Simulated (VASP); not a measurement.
**MoS2: single point with PBE**

Crystal: MoS2.

```xyz
6
Lattice="3.1690 0.0000 0.0000 -1.5845 2.7444 0.0000 0.0000 0.0000 12.3240" Properties=species:S:1:pos:R:3 pbc="T T T"
Mo    0.0000    1.8296    3.0810
Mo    1.5845    0.9148    9.2430
S     0.0000    1.8296    7.6779
S     0.0000    1.8296   10.8081
S     1.5845    0.9148    1.5159
S     1.5845    0.9148    4.6461
```

- Program: VASP 6.6.1
- Task: single point
- Functional: PBE
- Potentials or basis: VASP PAW PBE potentials, release 64 (Mo_sv, S)
- Cutoff: 500 eV
- k mesh: 8 × 8 × 2
- Occupations: methfessel-paxton, width 0.135 eV
- Spin: no spin polarisation
- Dipole correction: no
- Further INCAR settings: ALGO = Normal; EDIFF = 1e-06; NBANDS = 35

```yaml
Pressure: 1.9 GPa
Largest_force: 0.078 eV/Å
Band_gap_on_the_k_mesh: 0.99 eV (least direct gap 1.94 eV)
```

Forces on the atoms (eV/Å):
```
Mo   0.000  0.000  0.000
Mo   0.000  0.000  0.000
S    0.000  0.000  0.078
S    0.000  0.000 -0.078
S    0.000  0.000  0.078
S    0.000  0.000 -0.078
```

Stress tensor (GPa, compression positive):
```
1.73 0.00 0.00
0.00 1.73 0.00
0.00 0.00 2.09
```

Levels at points of the mesh, in eV from the valence-band top:
```csv
k point,band 23,band 24,band 25,band 26,band 27,band 28,band 29,band 30
"(0.00, 0.00, 0.00)",-2.12,-1.18,-1.14,0.00,2.11,2.11,2.14,2.14
"(0.50, 0.00, 0.00)",-1.72,-1.52,-1.39,-1.27,1.61,1.66,2.01,2.27
"(0.00, 0.00, 0.50)",-2.14,-2.14,-0.26,-0.26,2.11,2.11,2.11,2.11
"(0.50, 0.00, 0.50)",-1.62,-1.62,-1.32,-1.32,1.64,1.64,2.15,2.15
```

Run time: 71 s on 1 thread of AMD EPYC 7R43 64-Core Processor (Zen 3), on a shared host, peak memory 0.2 GiB.

Caveat: this functional lacks dispersion, which binds layers or chains, so the pressure and a relaxed spacing across them are unreliable. Expect the measured gap to be larger: semilocal functionals such as PBE lack the derivative discontinuity.
